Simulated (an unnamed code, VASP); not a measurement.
# K4Cl3 in VASP and in the unnamed code

```
K Cl
1.0
     5.16553    0.00000    0.00000
     0.00000    5.16553    0.00000
     0.00000    0.00000    9.82520
K Cl
4 3
Direct
  0.00000 0.50000 0.80022
  0.50000 0.00000 0.80022
  0.00000 0.50000 0.19978
  0.50000 0.00000 0.19978
  0.50000 0.00000 0.00000
  0.00000 0.50000 0.00000
  0.50000 0.50000 0.00000
```

Alike in both runs: task relaxation of cell and atoms; functional PBE; k mesh 4 × 4 × 2; occupations gaussian, width 0.1 eV; no spin polarisation.

```csv
,VASP,unnamed code
version,VASP 6.6.1,unnamed code
potentials or method,"VASP PAW PBE potentials, release 64 (K_sv, Cl)","scalar-relativistic, plane waves, PAW"
plane-wave cutoff (eV),600,420
valence electrons in the cell,57,57
```

VASP gave:

* gap on the k mesh at the Fermi level, each at its own relaxed structure (eV): none
* relaxed volume (Å³/atom): 91.22
* relaxed length of the cell vector where the two differ most in proportion (Å): 7.794

Q: Estimate the unnamed code's values.

A: gap on the k mesh at the Fermi level, each at its own relaxed structure (eV): none; relaxed volume (Å³/atom): 92.00; relaxed length of the cell vector where the two differ most in proportion (Å): 7.842.

A gap of «none» marks a metal or a gap that the smearing closes.

Noted on VASP's run: the volume moved by over 15 %.

Run times:

- unnamed code: 170 s of wall time on 1 thread of an Intel Xeon Platinum 8259CL (Skylake/Cascade Lake), started by `dft run input.yaml --threads 1 --pin off --max-ram 2560MiB --backend cpu --events-out ev --progress --plain --runs-dir out`.

Each time is that of a single run on a host shared with other jobs, which can slow it. The unnamed code's time covers its whole relaxation, of 16 steps. The unnamed code was a development build.
